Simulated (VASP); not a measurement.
## MnHg: single point with r2SCAN

Crystal: MnHg.

```xyz
2
Lattice="3.2880 0.0000 0.0000 0.0000 3.2880 0.0000 0.0000 0.0000 3.3130" Properties=species:S:1:pos:R:3 pbc="T T T"
Mn    1.6440    1.6440    1.6565
Hg    0.0000    0.0000    0.0000
```

```json
{"Program": "VASP 6.6.1", "Task": "single point", "Functional": "r2SCAN", "Potentials or basis": "VASP PAW PBE potentials, release 64 (Mn_pv, Hg)", "Cutoff": "520 eV", "k mesh": "12 × 12 × 12", "Occupations": "gaussian, width 0.1 eV", "Spin": "no spin polarisation", "Dipole correction": "no", "Further INCAR settings": "ALGO = Normal; EDIFF = 1e-06; NBANDS = 20"}
```

```yaml
Pressure: -17.1 GPa
Band_gap_on_the_k_mesh: zero (an odd number of electrons rules out a gap without spin polarisation)
```

Stress tensor (GPa, compression positive):
```
-17.04   0.00   0.00
  0.00 -17.04   0.00
  0.00   0.00 -17.14
```

Levels at points of the mesh, in eV from the Fermi level:
| k point | band 11 | band 12 | band 13 | band 14 | band 15 | band 16 |
| --- | --- | --- | --- | --- | --- | --- |
| (0.00, 0.00, 0.00) | -0.82 | 0.29 | 0.29 | 0.30 | 5.94 | 6.17 |
| (0.50, 0.00, 0.00) | -1.18 | -0.58 | -0.54 | 0.10 | 0.75 | 11.34 |
| (0.50, 0.50, 0.00) | -0.94 | -0.55 | 0.19 | 0.19 | 0.43 | 2.50 |
| (0.00, 0.00, 0.50) | -1.20 | -0.54 | -0.54 | 0.12 | 0.70 | 11.47 |
| (0.50, 0.00, 0.50) | -0.97 | -0.59 | 0.20 | 0.20 | 0.41 | 2.47 |
| (0.50, 0.50, 0.50) | -2.00 | 0.44 | 0.45 | 1.10 | 5.54 | 5.54 |

It took 2.1 min on 1 thread of Intel(R) Xeon(R) Platinum 8559C (Emerald Rapids), on a shared host, peak memory 0.26 GiB.

Caveat: the cell stands under tension; the PAW data sets were made with another functional, which shifts forces and pressure a little; spin-orbit coupling is left out, which moves the levels of the heavy elements; the run has no spin polarisation. Spin polarisation is off, so any magnetic state and its effect on volume and gap are missing.
